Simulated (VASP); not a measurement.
# TiTe2 (P-3m1) in VASP: notebook

Runs on TiTe2. Level: r2SCAN. Tasks: single point.

Program: VASP 6.6.1. These are calculated values, not measurements. Logs are shortened: lines on timing, memory, paths and dates and some standing lists are left out, and cuts for length are marked.

**1. The cell of the first run**

Symmetry: P-3m1, No. 164, trigonal system. Conventional cell: a = 3.752 Å, b = 3.752 Å, c = 6.454 Å, α = 90.00°, β = 90.00°, γ = 120.00°. Within 3.6 Å of Te (site symmetry 3m) lie 3 Ti at 2.75 Å. Ti (site symmetry -3m) has 6 Te at 2.75 Å within 3.6 Å.

**2. Single point, r2SCAN (26.22 Å³/atom)**

POSCAR

```
TiTe2
1.0
    3.7516502429      0.0000000000      0.0000000000
   -1.8758251215      3.2490244165      0.0000000000
    0.0000000000      0.0000000000      6.4543879477
Te Ti
2 1
Direct
    0.3333333333      0.6666666667      0.7372000000
    0.6666666667      0.3333333333      0.2628000000
    0.0000000000      0.0000000000      0.0000000000
```

INCAR.step1

```
SYSTEM = TiTe2
  PREC = Accurate
  ENCUT = 550
  ISMEAR = -1
  SIGMA = 0.05
  LREAL = .False.
  LASPH = .True.
  NELM = 120
  NBANDS = 19
  GGA = PE
  ALGO = Normal
  EDIFF = 1E-5
  LWAVE = .True.
  LCHARG = .False.
  GGA_COMPAT = .False.
```

INCAR.step2

```
SYSTEM = TiTe2
  PREC = Accurate
  ENCUT = 550
  EDIFF = 1E-6
  ISMEAR = -1
  SIGMA = 0.05
  LREAL = .False.
  LASPH = .True.
  NELM = 120
  ALGO = Normal
  ISIF = 2
  LWAVE = .False.
  LCHARG = .False.
  METAGGA = R2SCAN
  LMIXTAU = .True.
  NBANDS = 19
  ISTART = 1
  GGA_COMPAT = .False.
```

KPOINTS

```
Automatic mesh
0
Gamma
  8 8 4
  0 0 0
```

Potentials or basis: VASP PAW PBE potentials, release 64 (Te, Ti_sv).

Command:

```
> cat potpaw_PBE.64/Te/POTCAR potpaw_PBE.64/Ti_sv/POTCAR > POTCAR
> cp INCAR.step1 INCAR
> mpirun -np 1 vasp_std > vasp.out
> cp INCAR.step2 INCAR
> mpirun -np 1 vasp_std > vasp.out
```

OUTCAR:

```text
SYSTEM = TiTe2
   PREC = Accurate
   ENCUT = 550
   EDIFF = 1E-6
   ISMEAR = -1
   LREAL = .False.
   LASPH = .True.
   NELM = 120
   ISIF = 2
   METAGGA = R2SCAN
   ISTART = 1

 ion  position               nearest neighbor table
   1  0.333  0.667  0.737-   3 2.75   3 2.75   3 2.75
   2  0.667  0.333  0.263-   3 2.75   3 2.75   3 2.75
   3  0.000  0.000  0.000-   1 2.75   2 2.75   2 2.75   1 2.75   2 2.75   1 2.75

  LATTYP: Found a hexagonal cell.
 ALAT       =     3.7516502429
 C/A-ratio  =     1.7204130262

  Lattice vectors:

 A1 = (   3.7516502429,   0.0000000000,   0.0000000000)
 A2 = (  -1.8758251215,   3.2490244165,   0.0000000000)
 A3 = (   0.0000000000,   0.0000000000,   6.4543879477)

Analysis of symmetry for initial positions (statically):
=====================================================================
 Subroutine PRICEL returns:
 Original cell was already a primitive cell.

 Routine SETGRP: Setting up the symmetry group for a
 hexagonal supercell.

 Subroutine GETGRP returns: Found 12 space group operations
 (whereof 12 operations were pure point group operations)
 out of a pool of 24 trial point group operations.

The static configuration has the point symmetry D_3d.

Analysis of symmetry for dynamics (positions and initial velocities):
=====================================================================
 Subroutine PRICEL returns:
 Original cell was already a primitive cell.

 Routine SETGRP: Setting up the symmetry group for a
 hexagonal supercell.

 Subroutine GETGRP returns: Found 12 space group operations
 (whereof 12 operations were pure point group operations)
 out of a pool of 24 trial point group operations.

The dynamic configuration has the point symmetry D_3d.

 Subroutine INISYM returns: Found 12 space group operations
 (whereof 12 operations are pure point group operations),
 and found     1 'primitive' translations

----------------------------------------------------------------------------------------

                                     Primitive cell

  volume of cell :      78.6738
[... 82 lines left out ...]
   PREC   = accura    normal or accurate (medium, high low for compatibility)
   ISTART =      1    job   : 0-new  1-cont  2-samecut
   ICHARG =      0    charge: 1-file 2-atom 10-const
   ISPIN  =      1    spin polarized calculation?
   LNONCOLLINEAR =      F non collinear calculations
   LSORBIT =      F    spin-orbit coupling
   LASPH  =      T    aspherical Exc in radial PAW
   ENCUT  =  550.0 eV  40.42 Ry    6.36 a.u.   7.17  7.17 12.34*2*pi/ulx,y,z
   NELM   =    120;   NELMIN=  2; NELMDL=  0     # of ELM steps
   EDIFF  = 0.1E-05   stopping-criterion for ELM
   LREAL  =      F    real-space projection
   EDIFFG = 0.1E-04   stopping-criterion for IOM
   NSW    =      0    number of steps for IOM
   IBRION =     -1    ionic relax: 0-MD 1-quasi-New 2-CG
   NFREE  =      0    steps in history (QN), initial steepest desc. (CG)
   ISIF   =      2    stress and relaxation
   ISYM   =      2    0-nonsym 1-usesym 2-fastsym
   POTIM  = 0.5000    time-step for ionic-motion
   TEBEG  =    0.0;   TEEND  =   0.0 temperature during run
   PSTRESS=    0.0 pullay stress
   NELECT =      24.0000    total number of electrons
   NUPDOWN=      -1.0000    fix difference up-down
   EMIN   =  10.00;   EMAX   =-10.00  energy-range for DOS
   EFERMI =   0.00;   METHOD = LEGACY
   ISMEAR =    -1;   SIGMA  =   0.05  broadening in eV -4-tet -1-fermi 0-gaus
   EFERMI_NEDOS =   21; number of points for ismear=-14 and -15
   IALGO  =     38    algorithm
   IMIX   =      4    mixing-type and parameters
     AMIX     =   0.40;   BMIX     =  1.00
     AMIX_MAG =   1.60;   BMIX_MAG =  1.00
  volume/ion in A,a.u.               =      26.22       176.97
  Fermi-wavevector in a.u.,A,eV,Ry     =   1.102051  2.082575 16.524506  1.214517
  Thomas-Fermi vector in A             =   2.238488
   LORBIT       =      0    0 simple, 1 ext, 2 COOP (PROOUT), +10 PAW based schemes
   METAGGA = R2SCAN    functional components
   LHFCALC =     F    Hartree Fock is set to
   AEXX    =    0.0000 exact exchange contribution
   IVDW    =     0    specifies the selected vdW correction
   LEPSILON=     F    determine dielectric tensor
   LRPA    =     F    only Hartree local field effects (RPA)
 non-spin polarized calculation
  energy-cutoff  :      550.00
  volume of cell :       78.67
 maximum number of plane-waves:      2332
 NGX is ok and might be reduce to    30

 number of electron      24.0000006 magnetization

 Free energy of the ion-electron system (eV)
  ---------------------------------------------------
  ext. energy  EPLUGINS =         0.00000000
  ---------------------------------------------------
  free energy    TOTEN  =       -66.25247752 eV

  energy without entropy =      -66.24402580  energy(sigma->0) =      -66.24825166

 E-fermi :   7.0552     XC(G=0): -10.4457

 val. band max:        7.0440159081   @ k =   0.5000  -0.0000   0.2500
 cond. band min:       7.1231002997   @ k =   0.5000  -0.0000   0.0000
 fundamental gap:      0.0790843916
 Fermi energy:         7.0552254810

 k-point     1 :       0.0000    0.0000    0.0000
  band No.  band energies     occupation
      1     -52.9205      2.00000
      2     -28.1344      2.00000
      3     -28.1344      2.00000
      4     -28.1023      2.00000
      5      -6.0645      2.00000
      6      -4.4119      2.00000
[... 505 lines left out ...]
      6      -3.8451      2.00000
[... 11 lines left out ...]
     18      12.6589      0.00000
     19      13.5444      0.00000

 [... further k-points ...]

------------------------ aborting loop because EDIFF is reached ----------------------------------------

  FORCE on cell =-STRESS in cart. coord.  units (eV):
  Direction    XX          YY          ZZ          XY          YZ          ZX
  --------------------------------------------------------------------------------------
  -------------------------------------------------------------------------------------
  Total        1.3290297      1.3290297      1.0521984     -0.0000000      0.0000000      0.0000000
  in kB       27.0654275     27.0654275     21.4278130     -0.0000000      0.0000000      0.0000000
  external PRESSURE =      25.1862226 kB  Pullay stress =       0.0000000 kB

 VOLUME and BASIS-vectors are now :
 -----------------------------------------------------------------------------
  energy-cutoff  :      550.00
  volume of cell :       78.67
      direct lattice vectors                 reciprocal lattice vectors
     3.751650243  0.000000000  0.000000000     0.266549368  0.153892349  0.000000000
    -1.875825121  3.249024417  0.000000000     0.000000000  0.307784698  0.000000000
     0.000000000  0.000000000  6.454387948     0.000000000  0.000000000  0.154933358

 POSITION                                       TOTAL-FORCE (eV/Angst)
 -----------------------------------------------------------------------------------
     -0.00000      2.16602      4.75817         0.000000      0.000000      0.018028
      1.87583      1.08301      1.69621         0.000000     -0.000000     -0.018028
      0.00000      0.00000      0.00000        -0.000000      0.000000      0.000000
 -----------------------------------------------------------------------------------
    total drift:                               -0.000000      0.000000     -0.000000

  FREE ENERGIE OF THE ION-ELECTRON SYSTEM (eV)
  ---------------------------------------------------
  free  energy   TOTEN  =       -66.2524775168 eV

  energy  without entropy=      -66.2440257956  energy(sigma->0) =      -66.24825166
```

OSZICAR.step1:

```text
N       E                     dE             d eps       ncg     rms          rms(c)
DAV:   1     0.187350803318E+03    0.18735E+03   -0.11092E+04  1330   0.123E+03
DAV:   2    -0.589338813696E+00   -0.18794E+03   -0.18304E+03  1386   0.308E+02
DAV:   3    -0.176696004485E+02   -0.17080E+02   -0.16674E+02  2079   0.866E+01
DAV:   4    -0.183094671219E+02   -0.63987E+00   -0.63695E+00  1729   0.154E+01
DAV:   5    -0.183295969657E+02   -0.20130E-01   -0.20120E-01  1920   0.270E+00    0.122E+01
DAV:   6    -0.183936762264E+02   -0.64079E-01   -0.35211E+01  1496   0.372E+01    0.138E+01
DAV:   7    -0.164337300423E+02    0.19599E+01   -0.28351E+01  1643   0.311E+01    0.533E+00
DAV:   8    -0.161976981413E+02    0.23603E+00   -0.13924E+00  1585   0.822E+00    0.168E+00
DAV:   9    -0.162170605718E+02   -0.19362E-01   -0.20242E-01  1799   0.281E+00    0.149E+00
DAV:  10    -0.162026854616E+02    0.14375E-01   -0.23475E-01  1594   0.335E+00    0.759E-01
DAV:  11    -0.161995586810E+02    0.31268E-02   -0.27979E-02  1544   0.123E+00    0.317E-01
DAV:  12    -0.161995903318E+02   -0.31651E-04   -0.26942E-03  1608   0.372E-01    0.222E-01
DAV:  13    -0.161994423916E+02    0.14794E-03   -0.59660E-04  1589   0.183E-01    0.354E-02
DAV:  14    -0.161994455365E+02   -0.31449E-05   -0.15770E-05  1146   0.326E-02
   1 F= -.16199446E+02 E0= -.16193788E+02  d E =-.113144E-01
```

Run time: 3.9 min. Hardware: 1 thread of Intel Xeon (Emerald Rapids), shared host; peak memory 0.24 GiB.

Results:

```yaml
Free_energy: -66.2525 eV
Pressure: 2.5 GPa
Largest_force: 0.018 eV/Å
Band_gap_on_the_k_mesh: zero (bands 12 and 13 overlap by 0.69 eV)
```

Forces in eV/Å, atoms in the order of the input:
```
Te   0.000  0.000  0.018
Te   0.000  0.000 -0.018
Ti   0.000  0.000  0.000
```

Caveat: the PAW data sets were made with another functional, which shifts forces and pressure a little; spin-orbit coupling is left out, which moves the levels of the heavy elements.

**3. Single point, r2SCAN (28.37 Å³/atom)**

This run uses another cell than the first one, of 28.37 Å³/atom.

POSCAR

```
TiTe2
1.0
    3.8510776303      0.0000000000      0.0000000000
   -1.9255388151      3.3351310598      0.0000000000
    0.0000000000      0.0000000000      6.6254441201
Te Ti
2 1
Direct
    0.3333333333      0.6666666667      0.7372000000
    0.6666666667      0.3333333333      0.2628000000
    0.0000000000      0.0000000000      0.0000000000
```

INCAR.step1

```
SYSTEM = TiTe2
PREC     = Accurate       ! precision mode
ENCUT    = 550            ! plane-wave cutoff, eV
ISMEAR   = -1             ! smearing method
SIGMA    = 0.05           ! smearing width, eV
LREAL    = .FALSE.        ! projectors in reciprocal space
LASPH    = .TRUE.         ! aspherical terms in the spheres
NELM     = 120            ! most SCF steps
NBANDS   = 19             ! bands
GGA      = PE             ! functional
ALGO     = Normal         ! electronic algorithm
EDIFF    = 1E-5           ! SCF threshold, eV
LWAVE    = .TRUE.         ! write WAVECAR
LCHARG   = .FALSE.        ! write CHGCAR
GGA_COMPAT= .FALSE.
```

INCAR.step2

```
SYSTEM = TiTe2
PREC     = Accurate       ! precision mode
ENCUT    = 550            ! plane-wave cutoff, eV
EDIFF    = 1E-6           ! SCF threshold, eV
ISMEAR   = -1             ! smearing method
SIGMA    = 0.05           ! smearing width, eV
LREAL    = .FALSE.        ! projectors in reciprocal space
LASPH    = .TRUE.         ! aspherical terms in the spheres
NELM     = 120            ! most SCF steps
ALGO     = Normal         ! electronic algorithm
ISIF     = 2              ! what is computed and relaxed
LWAVE    = .FALSE.        ! write WAVECAR
LCHARG   = .TRUE.         ! write CHGCAR
METAGGA  = R2SCAN         ! meta-GGA
LMIXTAU  = .TRUE.       
LELF     = .TRUE.         ! ELF
LVHAR    = .TRUE.       
NBANDS   = 19             ! bands
ISTART   = 1            
GGA_COMPAT= .FALSE.
```

KPOINTS

```
regular mesh
0
G
  8 8 4
  0 0 0
```

Potentials or basis: VASP PAW PBE potentials, release 64 (Te, Ti_sv).

Command:

```
> cat potpaw_PBE.64/Te/POTCAR potpaw_PBE.64/Ti_sv/POTCAR > POTCAR
> cp INCAR.step1 INCAR
> mpirun -np 1 vasp_std > vasp.out
> cp INCAR.step2 INCAR
> mpirun -np 1 vasp_std > vasp.out
```

It took 4 min on 1 thread of Intel Xeon (Emerald Rapids), shared host; peak memory 0.26 GiB.

Results (log left out):

* Free energy: -66.2456 eV
* Pressure: -2.6 GPa
* Largest force: 0.664 eV/Å
* Band gap on the k mesh: zero (bands 12 and 13 overlap by 0.53 eV)

Forces in eV/Å, atoms in the order of the input:
```
Te   0.000  0.000  0.664
Te   0.000  0.000 -0.664
Ti   0.000  0.000  0.000
```

Stress tensor (GPa, compression positive):
```
-2.24  0.00  0.00
 0.00 -2.24  0.00
 0.00  0.00 -3.22
```

Levels at points of the mesh, in eV from the Fermi level:
```csv
k point,band 9,band 10,band 11,band 12,band 13,band 14,band 15,band 16
"(0.00, 0.00, 0.00)",-1.87,0.30,0.37,0.37,0.44,0.79,0.79,2.82
"(0.50, 0.00, 0.00)",-2.81,-2.48,-1.96,-1.32,0.06,1.09,1.45,2.29
"(0.00, 0.00, 0.50)",-1.80,-1.80,0.37,0.37,0.50,0.50,1.00,3.19
"(0.50, 0.00, 0.50)",-2.54,-2.20,-1.20,-0.84,-0.16,1.08,1.42,2.40
```

Caveat: the PAW data sets were made with another functional, which shifts forces and pressure a little; spin-orbit coupling is left out, which moves the levels of the heavy elements.

The gap in the log of VASP goes by the Fermi energy; the results here count the filled bands.